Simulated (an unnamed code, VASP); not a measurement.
## ZnIF: VASP beside the unnamed code

File POSCAR:

```
ZnIF
1.0
    3.6172055537      0.0000000000      0.0000000000
   -1.8086027768      3.1325919002      0.0000000000
    0.0000000000      0.0000000000     29.2390839184
Zn F I
1 1 1
Direct
    0.3333333333      0.6666666667      0.3177056327
    0.6666666667      0.3333333333      0.3515667074
    0.6666666667      0.3333333333      0.2541492033
```

The input INCAR.step1:

```
PREC = Accurate
ENCUT = 520
ISMEAR = 0
SIGMA = 0.01
LREAL = False
LASPH = True
NELM = 60
LDIPOL = True
IDIPOL = 3
DIPOL = 0.5 0.5 0.308
NBANDS = 20
GGA = PE
ALGO = Normal
EDIFF = 1E-4
LWAVE = True
LCHARG = False
```

File INCAR.step2:

```
PREC = Accurate
ENCUT = 520
EDIFF = 1E-6
ISMEAR = 0
SIGMA = 0.01
LREAL = False
LASPH = True
NELM = 60
ALGO = Normal
ISIF = 2
LWAVE = False
LCHARG = True
LDIPOL = True
IDIPOL = 3
DIPOL = 0.5 0.5 0.308
METAGGA = R2SCAN
LMIXTAU = True
LELF = True
LVHAR = True
LVACPOTAV = True
NBANDS = 20
ISTART = 1
```

Contents of KPOINTS:

```
Automatic mesh
0
Gamma
  12 12 1
```

Input for the unnamed code:

```yaml
crystal:
  lattice:
    - [3.6172055537, 0.0, 0.0]
    - [-1.8086027768, 3.1325919002, 0.0]
    - [0.0, 0.0, 29.2390839184]
  atoms:
    - { symbol: Zn, position: [0.3333333333, 0.6666666667, 0.3177056327] }
    - { symbol: F, position: [0.6666666667, 0.3333333333, 0.3515667074] }
    - { symbol: I, position: [0.6666666667, 0.3333333333, 0.2541492033] }
  periodic: [true, true, false]
kpoints:
  mp_grid: { grid: [12, 12, 1] }
  band_path:
    path: [[0.0, 0.0, 0.0], [0.5, 0.0, 0.0], [0.3333333333, 0.3333333333, 0.0]]
    npoints: 1
hamiltonian:
  xc: r2scan
scf:
  occupations: { method: fixed }
  n_extra_bands: 4
output:
  forces: true
  stress: true
  eigenvalues: true
```

Alike in both runs: task single point; functional r2SCAN; k mesh 12 × 12 × 1; no spin polarisation.

|  | VASP | unnamed code |
| --- | --- | --- |
| version | VASP 6.6.1 | unnamed code |
| potentials or method | VASP PAW PBE potentials, release 64 (Zn, F, I) | plane waves, PAW |
| plane-wave cutoff (eV) | 520 | 500 |
| occupations | gaussian, width 0.01 eV | fixed |
| valence electrons in the cell | 26 | 36 |

```csv
,VASP,unnamed code,unnamed code less VASP
gap on the k mesh at the Fermi level (eV),0.58,0.60,+0.022
rms of the force components (eV/Å),0.008,0.000,-0.0082
```

VASP's potentials were made for PBE, not for r2SCAN. Atom by atom the forces differ by 0.008 eV/Å (rms over components). VASP's potentials hold 26 valence electrons a cell and the unnamed code's 36, so a difference there can come from the potentials and not from the codes.

Spin-orbit coupling is off throughout.

Time and hardware:

|  | VASP | unnamed code |
| --- | --- | --- |
| wall time | not given | 11 s |
| run on | 1 core | 4 threads |
| processor | virtual AMD Turin | Arm Neoverse V2 |
| launch command | `mpirun -np 1 vasp_std > vasp.out` | `dft run input.yaml --threads 4 --pin off --max-ram 5529MiB --backend cpu --events-out ev --progress --plain --runs-dir out` |

Each time is that of a single run on a host shared with other jobs, which can slow it. A time includes anything else that the run computed. The unnamed code was a development build.
